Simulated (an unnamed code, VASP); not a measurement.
# BeBr: VASP beside the unnamed code

```
Be Br
1.0
     4.34001    0.00000    0.00000
     0.00000    4.34001    0.00000
     0.00000    0.00000   16.00000
Be Br
2 2
Direct
  0.50000 0.00000 0.45029
  0.00000 0.50000 0.45029
  0.00000 0.00000 0.46510
  0.50000 0.50000 0.54971
```

Alike in both runs: task single point; functional PBE; k mesh 4 × 4 × 1; occupations gaussian, width 0.1 eV; no spin polarisation.

|  | VASP | unnamed code |
| --- | --- | --- |
| version | VASP 6.6.1 | unnamed code |
| potentials or method | VASP PAW PBE potentials, release 64 (Be, Br) | scalar-relativistic, plane waves, PAW |
| plane-wave cutoff (eV) | 520 | 420 |
| valence electrons in the cell | 18 | 18 |

VASP gave:

| Quantity | Value |
| --- | --- |
| gap on the k mesh at the Fermi level (eV) | none |
| rms of the force components (eV/Å) | 0.127 |

**Question.** What did the unnamed code give for the same quantities?

**Answer.** gap on the k mesh at the Fermi level (eV): none; rms of the force components (eV/Å): 0.128.

Atom by atom the forces differ by 0.001 eV/Å (rms over components). A gap of «none» marks a metal or a gap that the smearing closes. The unnamed code's warnings: slab cell height set.

The k mesh is coarse, so the values compare programs but aren't converged.

Run times:

|  | VASP | unnamed code |
| --- | --- | --- |
| wall time | not given | 6 s |
| run on | 1 core | 1 thread |
| processor | Intel Xeon 6975P-C (Granite Rapids) | AMD EPYC 7R43 (Zen 3) |
| launch command | `mpirun -np 1 vasp_std > vasp.out` | `dft run input.yaml --threads 1 --pin off --max-ram 2048MiB --backend cpu --events-out ev --progress --plain --runs-dir out` |

Each time is that of a single run on a shared host, so it is rough. A run may also have computed things that aren't shown. The unnamed code was a development build. These times show the scale of the cost.
